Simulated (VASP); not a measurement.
Input of a VASP 6.6.1 run:

Contents of INCAR:

```
SYSTEM = NiMoIrPdW
PREC = Accurate ; ENCUT = 520
EDIFF = 1E-6 ; ISMEAR = -1
SIGMA = 0.05 ; LREAL = .False.
LASPH = .True. ; NELM = 150
ALGO = Normal ; ISIF = 2
LWAVE = .False. ; LCHARG = .False.
ISPIN = 2 ; MAGMOM = 1 1 0 0.6 0
LORBIT = 11 ; LMAXMIX = 4
GGA = PE ; NBANDS = 40
```

The input KPOINTS:

```
Automatic mesh
0
Gamma
  8 8 2
  0 0 0
```

The input POSCAR:

```
NiMoIrPdW
1.0
    2.6969378864      0.0000000000      0.0000000000
   -1.3484689432      2.3356167221      0.0000000000
    0.0000000000      0.0000000000     11.0182969062
Ni Mo Pd Ir W
1 1 1 1 1
Direct
    0.0000000000      0.0000000000      0.7113659743
    0.6666666667      0.3333333333      0.2962667863
    0.6666666667      0.3333333333      0.8974343150
    0.0000000000      0.0000000000      0.1025054141
    0.6666666667      0.3333333333      0.5301075102
```

Potentials or basis: VASP PAW PBE potentials, release 64 (Ni, Mo_sv, Pd, Ir, W_sv).

The run is started by

```console
$ cat potpaw_PBE.64/Ni/POTCAR potpaw_PBE.64/Mo_sv/POTCAR potpaw_PBE.64/Pd/POTCAR potpaw_PBE.64/Ir/POTCAR potpaw_PBE.64/W_sv/POTCAR > POTCAR
$ mpirun -np 1 vasp_std > vasp.out
```

(1) What does it give for the pressure?

(2) Estimate the largest force.

Results:

(1) 20.6 GPa.

(2) 0.047 eV/Å.

Caveat: the cell stands under pressure; the moments typed at the start vanished in this run.

Cost: the PBE single point behind this (5 atoms in its input) needed 2.6 min (wall time) on one MPI rank of Intel Xeon Platinum 8259CL (Skylake/Cascade Lake). The host was shared, so the time is rough.
